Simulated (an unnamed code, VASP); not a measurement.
## Sr2SO: VASP beside the unnamed code

POSCAR

```
Sr2SO
1.0
    2.0098710286      1.1603995794      6.6510988045
   -2.0098710286      1.1603995794      6.6510988045
    0.0000000000     -2.3207991588      6.6510988045
O S Sr
1 1 2
Direct
    1.0000000000      0.0000000000      0.0000000000
    0.5000000000      0.5000000000      0.5000000000
    0.2608193649      0.2608193649      0.2608193649
    0.7391806351      0.7391806351      0.7391806351
```

The input INCAR.step1:

```
SYSTEM = Sr2SO
PREC = Accurate
ENCUT = 520
ISMEAR = 0
SIGMA = 0.01
LREAL = .False.
LASPH = .True.
NELM = 60
NBANDS = 24
GGA = PE
ALGO = Normal
EDIFF = 1E-4
LWAVE = .True.
LCHARG = .False.
```

The input INCAR.step2:

```
SYSTEM = Sr2SO
PREC = Accurate
ENCUT = 520
EDIFF = 1E-7
ISMEAR = 0
SIGMA = 0.01
LREAL = .False.
LASPH = .True.
NELM = 60
ALGO = Normal
ISIF = 2
LWAVE = .False.
LCHARG = .False.
METAGGA = R2SCAN
LMIXTAU = .True.
NBANDS = 24
ISTART = 1
```

Contents of KPOINTS:

```
regular mesh
0
Gamma
  6 6 6
  0 0 0
```

Input for the unnamed code:

```yaml
crystal:
  lattice:
    - [2.0098710286, 1.1603995794, 6.6510988045]
    - [-2.0098710286, 1.1603995794, 6.6510988045]
    - [0.0, -2.3207991588, 6.6510988045]
  atoms:
    - { symbol: O, position: [1.0, 0.0, 0.0] }
    - { symbol: S, position: [0.5, 0.5, 0.5] }
    - { symbol: Sr, position: [0.2608193649, 0.2608193649, 0.2608193649] }
    - { symbol: Sr, position: [0.7391806351, 0.7391806351, 0.7391806351] }
kpoints:
  mp_grid: { grid: [6, 6, 6] }
hamiltonian:
  xc: r2scan
scf:
  occupations: { method: fixed }
  n_extra_bands: 5
output:
  forces: true
  stress: true
  eigenvalues: true
```

Alike in both runs: task single point; functional r2SCAN; k mesh 6 × 6 × 6; no spin polarisation.

|  | VASP | unnamed code |
| --- | --- | --- |
| version | VASP 6.6.1 | unnamed code |
| potentials or method | VASP PAW PBE potentials, release 64 (O, S, Sr_sv) | plane waves, PAW |
| plane-wave cutoff (eV) | 520 | 500 |
| occupations | gaussian, width 0.01 eV | fixed |
| valence electrons in the cell | 32 | 32 |

|  | VASP | unnamed code | unnamed code less VASP |
| --- | --- | --- | --- |
| gap on the k mesh at the Fermi level (eV) | 2.90 | 2.92 | +0.026 |
| pressure (GPa) | -3.3 | -3.5 | -0.20 |
| traceless stress, the component that is largest in VASP (GPa) | -0.05 | -0.05 | -0.002 |
| rms of the force components (eV/Å) | 0.052 | 0.049 | -0.0028 |

VASP's potentials were made for PBE, not for r2SCAN. Atom by atom the forces differ by 0.003 eV/Å (rms over components).

Run times:

- unnamed code: 5.9 s of wall time on 2 threads of an Arm Neoverse V1, started by `dft run input.yaml --threads 2 --pin off --max-ram 2764MiB --backend cpu --events-out ev --progress --plain --runs-dir out`.

Each time is that of a single run on a shared host, so it is rough. A run may also have computed things that aren't shown. The unnamed code was a development build. These times show the scale of the cost.
